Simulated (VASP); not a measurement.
# O (R-3m) in VASP: notebook

The runs below take O through single point, relaxation of cell and atoms, with LDA.

Program: VASP 6.6.1. These are calculated values, not measurements. Logs are shortened: lines on timing, memory, paths and dates and some standing lists are left out, and cuts for length are marked.

### Step 1. The cell of the first run

Symmetry: R-3m, No. 166, trigonal system. Conventional cell: a = 2.235 Å, b = 2.235 Å, c = 9.763 Å, α = 90.00°, β = 90.00°, γ = 120.00°. O (site symmetry 3m) has 1 O at 1.18 Å within 1.6 Å.

### Step 2. Single point, LDA

Input file INCAR:

```
SYSTEM = O
PREC     = Accurate       ! precision mode
ENCUT    = 600            ! plane-wave cutoff, eV
EDIFF    = 1E-6           ! SCF threshold, eV
ISMEAR   = 1              ! smearing method
SIGMA    = 0.01           ! smearing width, eV
LREAL    = .False.        ! projectors in reciprocal space
LASPH    = .True.         ! aspherical terms in the spheres
NELM     = 120            ! most SCF steps
ALGO     = Normal         ! electronic algorithm
ISIF     = 2              ! what is computed and relaxed
LWAVE    = .False.        ! write WAVECAR
LCHARG   = .True.         ! write CHGCAR
LELF     = .True.         ! ELF
LVHAR    = .True.       
NBANDS   = 13             ! bands
GGA_COMPAT= .False.
```

Input file KPOINTS:

```
Automatic mesh
0
Gamma
  9 9 9
  0 0 0
```

Input file POSCAR:

```
O
1.0
    1.1177137093      0.6453124701      3.2541998255
   -1.1177137093      0.6453124701      3.2541998255
    0.0000000000     -1.2906244628      3.2541999202
O
2
Direct
    0.0606429078      0.0606429078      0.0606429078
    0.9393570922      0.9393570922      0.9393570922
```

Potentials or basis: VASP PAW LDA potentials, release 64 (O).

Command:

```bash
cat potpaw_LDA.64/O/POTCAR > POTCAR
mpirun -np 1 vasp_std > vasp.out
```

OUTCAR:

```text
SYSTEM = O
   PREC = Accurate
   ENCUT = 600
   EDIFF = 1E-6
   ISMEAR = 1
   LREAL = .False.
   LASPH = .True.
   NELM = 120
   ISIF = 2

 ion  position               nearest neighbor table
   1  0.061  0.061  0.061-   2 1.18
   2  0.939  0.939  0.939-   1 1.18

  LATTYP: Found a trigonal (rhomboedric) cell.
 ALAT       =     3.5007897144
 COS(alpha) =     0.7961272868

  Lattice vectors:

 A1 = (   1.1177137093,   0.6453124701,   3.2541998255)
 A2 = (  -1.1177137093,   0.6453124701,   3.2541998255)
 A3 = (   0.0000000000,  -1.2906244628,   3.2541999202)

Analysis of symmetry for initial positions (statically):
=====================================================================
 Subroutine PRICEL returns:
 Original cell was already a primitive cell.

 Routine SETGRP: Setting up the symmetry group for a
 trigonal (rhombohedral) supercell.

 Subroutine GETGRP returns: Found 12 space group operations
 (whereof 12 operations were pure point group operations)
 out of a pool of 12 trial point group operations.

The static configuration has the point symmetry D_3d.

Analysis of symmetry for dynamics (positions and initial velocities):
=====================================================================
 Subroutine PRICEL returns:
 Original cell was already a primitive cell.

 Routine SETGRP: Setting up the symmetry group for a
 trigonal (rhombohedral) supercell.

 Subroutine GETGRP returns: Found 12 space group operations
 (whereof 12 operations were pure point group operations)
 out of a pool of 12 trial point group operations.

The dynamic configuration has the point symmetry D_3d.

 Subroutine INISYM returns: Found 12 space group operations
 (whereof 12 operations are pure point group operations),
 and found     1 'primitive' translations

----------------------------------------------------------------------------------------

                                     Primitive cell

  volume of cell :      14.0830

  direct lattice vectors                    reciprocal lattice vectors
     1.117713709  0.645312470  3.254199826     0.447341744  0.258272881  0.102431721
    -1.117713709  0.645312470  3.254199826    -0.447341744  0.258272881  0.102431721
     0.000000000 -1.290624463  3.254199920     0.000000000 -0.516545748  0.102431759

  length of vectors
     3.500789714  3.500789714  3.500789714     0.526604002  0.526604002  0.526604002

  position of ions in fractional coordinates (direct lattice)
     0.060642908  0.060642908  0.060642908
     0.939357092  0.939357092  0.939357092

  ion indices of the primitive-cell ions
   primitive index   ion index
                 1           1
                 2           2

----------------------------------------------------------------------------------------

 KPOINTS: Automatic mesh

Automatic generation of k-mesh.
 Grid dimensions read from file:
 generate k-points for:    9    9    9

 Generating k-lattice:

  Cartesian coordinates                     Fractional coordinates (reciprocal lattice)
     0.049704638  0.028696987  0.011381302     0.111111111 -0.000000000  0.000000000
    -0.049704638  0.028696987  0.011381302    -0.000000000  0.111111111  0.000000000
     0.000000000 -0.057393972  0.011381307     0.000000000  0.000000000  0.111111111

  Length of vectors
     0.058511556  0.058511556  0.058511556

  Shift w.r.t. Gamma in fractional coordinates (k-lattice)
     0.000000000  0.000000000  0.000000000

 Subroutine IBZKPT returns following result:
 ===========================================

 Found     85 irreducible k-points:

 Following reciprocal coordinates:
            Coordinates               Weight
  0.000000  0.000000  0.000000      1.000000
  0.111111  0.000000 -0.000000      6.000000
  0.222222  0.000000  0.000000      6.000000
  0.333333  0.000000  0.000000      6.000000
  0.444444  0.000000  0.000000      6.000000
  0.111111  0.111111 -0.000000      6.000000
[... 16 lines left out ...]
 -0.333333  0.333333  0.000000      6.000000
  0.444444  0.444444  0.000000      6.000000
 [... further k-points ...]
   k-points           NKPTS =     85   k-points in BZ     NKDIM =     85   number of bands    NBANDS=     13
   number of dos      NEDOS =    301   number of ions     NIONS =      2
   total plane-waves  NPLWV =  21952
   dimension x,y,z NGX =    28 NGY =   28 NGZ =   28
   dimension x,y,z NGXF=    56 NGYF=   56 NGZF=   56
   ions per type =               2
   NGX,Y,Z   is equivalent  to a cutoff of  13.30, 13.30, 13.30 a.u.
   NGXF,Y,Z  is equivalent  to a cutoff of  26.59, 26.59, 26.59 a.u.
 SYSTEM =  O
   PREC   = accura    normal or accurate (medium, high low for compatibility)
   ISTART =      0    job   : 0-new  1-cont  2-samecut
   ICHARG =      2    charge: 1-file 2-atom 10-const
   ISPIN  =      1    spin polarized calculation?
   LNONCOLLINEAR =      F non collinear calculations
   LSORBIT =      F    spin-orbit coupling
   LASPH  =      T    aspherical Exc in radial PAW
   ENCUT  =  600.0 eV  44.10 Ry    6.64 a.u.   6.99  6.99  6.99*2*pi/ulx,y,z
   NELM   =    120;   NELMIN=  2; NELMDL= -5     # of ELM steps
   EDIFF  = 0.1E-05   stopping-criterion for ELM
   LREAL  =      F    real-space projection
   EDIFFG = 0.1E-04   stopping-criterion for IOM
   NSW    =      0    number of steps for IOM
   IBRION =     -1    ionic relax: 0-MD 1-quasi-New 2-CG
   NFREE  =      0    steps in history (QN), initial steepest desc. (CG)
   ISIF   =      2    stress and relaxation
   ISYM   =      2    0-nonsym 1-usesym 2-fastsym
   POTIM  = 0.5000    time-step for ionic-motion
   TEBEG  =    0.0;   TEEND  =   0.0 temperature during run
   PSTRESS=    0.0 pullay stress
   NELECT =      12.0000    total number of electrons
   NUPDOWN=      -1.0000    fix difference up-down
   EMIN   =  10.00;   EMAX   =-10.00  energy-range for DOS
   EFERMI =   0.00;   METHOD = LEGACY
   ISMEAR =     1;   SIGMA  =   0.01  broadening in eV -4-tet -1-fermi 0-gaus
   EFERMI_NEDOS =   21; number of points for ismear=-14 and -15
   IALGO  =     38    algorithm
   IMIX   =      4    mixing-type and parameters
     AMIX     =   0.40;   BMIX     =  1.00
     AMIX_MAG =   1.60;   BMIX_MAG =  1.00
  volume/ion in A,a.u.               =       7.04        47.52
  Fermi-wavevector in a.u.,A,eV,Ry     =   1.552041  2.932933 32.774148  2.408832
  Thomas-Fermi vector in A             =   2.656474
   LORBIT       =      0    0 simple, 1 ext, 2 COOP (PROOUT), +10 PAW based schemes
   GGA     = CA    functional components
   LHFCALC =     F    Hartree Fock is set to
   AEXX    =    0.0000 exact exchange contribution
   IVDW    =     0    specifies the selected vdW correction
   LEPSILON=     F    determine dielectric tensor
   LRPA    =     F    only Hartree local field effects (RPA)
 non-spin polarized calculation
 Methfessel and Paxton  Order N= 1 SIGMA  =   0.01
  energy-cutoff  :      600.00
  volume of cell :       14.08
 maximum number of plane-waves:       484
   NGX = 13   NGY = 13   NGZ = 13

 number of electron      12.0000000 magnetization

 Free energy of the ion-electron system (eV)
  ---------------------------------------------------
  ext. energy  EPLUGINS =         0.00000000
  ---------------------------------------------------
  free energy    TOTEN  =       -10.70236254 eV

  energy without entropy =      -10.70231339  energy(sigma->0) =      -10.70234615

 E-fermi :   4.9533     XC(G=0): -12.8929

 val. band max:        4.9510265282   @ k =  -0.1111   0.3333   0.1111
 cond. band min:       4.9581864118   @ k =  -0.4444  -0.4444   0.3333
 fundamental gap:      0.0071598835
 Fermi energy:         4.9532517620

 k-point     1 :       0.0000    0.0000    0.0000
  band No.  band energies     occupation
      1     -24.9149      2.00000
      2     -10.1585      2.00000
      3      -6.6186      2.00000
      4       0.3985      2.00000
      5       0.3985      2.00000
      6       7.0114      0.00000
      7       7.0114      0.00000
      8      16.4789      0.00000
      9      18.9950      0.00000
     10      21.9280      0.00000
     11      30.1104      0.00000
     12      33.3489      0.00000
     13      33.3489      0.00000

 k-point     2 :       0.1111    0.0000   -0.0000
  band No.  band energies     occupation
      1     -24.6950      2.00000
      2      -9.9931      2.00000
      3      -6.3941      2.00000
      4      -0.3774      2.00000
      5       0.2221      2.00000
      6       6.3766      0.00000
      7       6.8451      0.00000
      8      16.4885      0.00000
      9      19.9129      0.00000
     10      21.8555      0.00000
     11      29.7186      0.00000
     12      30.9859      0.00000
     13      34.3096      0.00000

 k-point     3 :       0.2222    0.0000    0.0000
  band No.  band energies     occupation
      1     -24.0979      2.00000
      2      -9.5122      2.00000
      3      -5.9393      2.00000
      4      -2.0554      2.00000
      5      -0.2050      2.00000
      6       4.8409      2.00000
      7       6.4386      0.00000
      8      16.3918      0.00000
      9      21.6525      0.00000
     10      21.8079      0.00000
     11      26.8691      0.00000
     12      31.2037      0.00000
     13      32.1520      0.00000
[... 305 lines left out ...]
 k-point    23 :      -0.3333    0.3333    0.0000
  band No.  band energies     occupation
      1     -22.3512      2.00000
      2      -8.0561      2.00000
      3      -5.1260      2.00000
      4      -4.7561      2.00000
      5      -2.1973      2.00000
      6       2.7135      2.00000
      7       3.3168      2.00000
      8      15.8627      0.00000
      9      22.5008      0.00000
     10      26.2276      0.00000
     11      26.4734      0.00000
     12      27.6475      0.00000
     13      28.6582      0.00000

 k-point    24 :       0.4444    0.4444    0.0000
  band No.  band energies     occupation
      1     -22.7051      2.00000
      2      -9.0449      2.00000
      3      -6.4581      2.00000
      4      -2.1931      2.00000
      5      -1.2097      2.00000
      6       1.3709      2.00000
      7       6.3279      0.00000
      8      15.0282      0.00000
      9      19.9448      0.00000
     10      24.1236      0.00000
     11      26.7769      0.00000
     12      28.9663      0.00000
     13      33.7760      0.00000

 [... further k-points ...]

------------------------ aborting loop because EDIFF is reached ----------------------------------------

  FORCE on cell =-STRESS in cart. coord.  units (eV):
  Direction    XX          YY          ZZ          XY          YZ          ZX
  --------------------------------------------------------------------------------------
  -------------------------------------------------------------------------------------
  Total        2.6199022      2.6199022      4.9692504      0.0000000      0.0000001     -0.0000000
  in kB      298.0572340    298.0572340    565.3344701      0.0000000      0.0000131     -0.0000000
  external PRESSURE =     387.1496461 kB  Pullay stress =       0.0000000 kB

 VOLUME and BASIS-vectors are now :
 -----------------------------------------------------------------------------
  energy-cutoff  :      600.00
  volume of cell :       14.08
      direct lattice vectors                 reciprocal lattice vectors
     1.117713709  0.645312470  3.254199826     0.447341744  0.258272881  0.102431721
    -1.117713709  0.645312470  3.254199826    -0.447341744  0.258272881  0.102431721
     0.000000000 -1.290624463  3.254199920     0.000000000 -0.516545748  0.102431759

 POSITION                                       TOTAL-FORCE (eV/Angst)
 -----------------------------------------------------------------------------------
      0.00000      0.00000      0.59203         0.000000      0.000000      2.084065
      0.00000      0.00000      9.17057         0.000000     -0.000000     -2.084065
 -----------------------------------------------------------------------------------
    total drift:                                0.000000     -0.000000      0.000000

  FREE ENERGIE OF THE ION-ELECTRON SYSTEM (eV)
  ---------------------------------------------------
  free  energy   TOTEN  =       -10.7023625377 eV

  energy  without entropy=      -10.7023133860  energy(sigma->0) =      -10.70234615
```

Wall time 27 s (1 thread of AMD EPYC (Zen 3), shared host); peak memory 0.11 GiB.

Results:

| Quantity | Value |
| --- | --- |
| Free energy | -10.7024 eV |
| Pressure | 38.7 GPa |
| Largest force | 2.084 eV/Å |
| Band gap on the k mesh | zero (bands 6 and 7 overlap by 3.93 eV) |

Forces in eV/Å, atoms in the order of the input:
```
O    0.000  0.000  2.084
O    0.000  0.000 -2.084
```

Caveat: the k points lie up to 0.37 Å⁻¹ apart, too coarse for converged energies and pressures of a metal; the standard files for N, O and F lose accuracy on very short bonds; spin is off for a triplet molecule; forces of over 1 eV/Å act on the atoms, so gaps and moduli don't describe the material at rest.

(Continued in part 2 of 2.)
